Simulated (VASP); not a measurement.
**Hf: single point with r2SCAN**

Hf:

```
Hf
1.0
     4.97353    0.00000    0.00000
    -2.48676    4.30720    0.00000
     0.00000    0.00000    3.08898
Hf
3
Cartesian
  2.4868 1.4357 1.5445
  0.0000 2.8715 1.5445
  0.0000 0.0000 0.0000
```

This isn't the form of Hf at room conditions, which is hcp.

| Property | Result |
| --- | --- |
| Program | VASP 6.6.1 |
| Task | single point |
| Functional | r2SCAN |
| Potentials or basis | VASP PAW PBE potentials, release 64 (Hf_pv) |
| Cutoff | 550 eV |
| k mesh | 12 × 12 × 14 |
| Occupations | gaussian, width 0.1 eV |
| Spin | no spin polarisation |

```json
{"Pressure": "-0.6 GPa", "Band gap on the k mesh": "zero (bands 15 and 16 overlap by 0.91 eV)"}
```

Levels at points of the mesh, in eV from the Fermi level:
```tsv
k point	band 11	band 12	band 13	band 14	band 15	band 16	band 17	band 18	band 19	band 20
(0.00, 0.00, 0.00)	-2.55	-0.80	-0.80	-0.72	-0.72	-0.52	1.33	2.38	2.38	3.13
(0.50, 0.00, 0.00)	-4.77	-3.65	-0.45	-0.31	-0.30	0.25	0.85	1.03	1.79	3.23
(0.00, 0.00, 0.50)	-2.60	-2.60	-2.41	-2.02	-2.02	1.47	1.47	2.20	2.20	5.58
(0.50, 0.00, 0.50)	-3.07	-2.11	-1.46	-0.89	-0.84	0.45	0.75	1.23	1.80	3.69
```

It took 20 min on 1 thread of Oxide Virtual Turin-like Processor (shared host), peak memory 0.29 GiB.

Caveat: the PAW data sets were made with another functional, which shifts forces and pressure a little; spin-orbit coupling is left out, which moves the levels of the heavy elements.
